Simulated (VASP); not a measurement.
WSeS, 3 atoms in the cell. The cell holds a slab with vacuum, 3 atoms: a = 3.211 Å, b = 3.211 Å, c = 24.760 Å, α = 90.00°, β = 90.00°, γ = 120.00°. 

```yaml
Program: VASP 6.6.1
Task: single point
Functional: PBEsol
Dispersion: D3(BJ)
Potentials_or_basis: VASP PAW PBE potentials, release 64 (S, W_sv, Se)
Cutoff: 400 eV
k_mesh: 12 × 12 × 1
Occupations: gaussian, width 0.04 eV
Spin: no spin polarisation
Dipole_correction: yes
Further_INCAR_settings: ALGO = Normal; EDIFF = 1e-06; NBANDS = 20; NELMDL = -8
```

Potentials or basis: VASP PAW PBE potentials, release 64 (S, W_sv, Se).

Launch:

```console
$ cat potpaw_PBE.64/S/POTCAR potpaw_PBE.64/W_sv/POTCAR potpaw_PBE.64/Se/POTCAR > POTCAR
$ mpirun -np 1 vasp_std > vasp.out
```

Hardware: 1 thread of Intel(R) Xeon(R) 6975P-C (Granite Rapids), on a shared host.

Task: How long does it take, and how much memory?

Result: Wall time 46 s on 1 thread of Intel(R) Xeon(R) 6975P-C (Granite Rapids) (shared host), peak memory 0.32 GiB. Counts: scf iterations 27, k points 19.
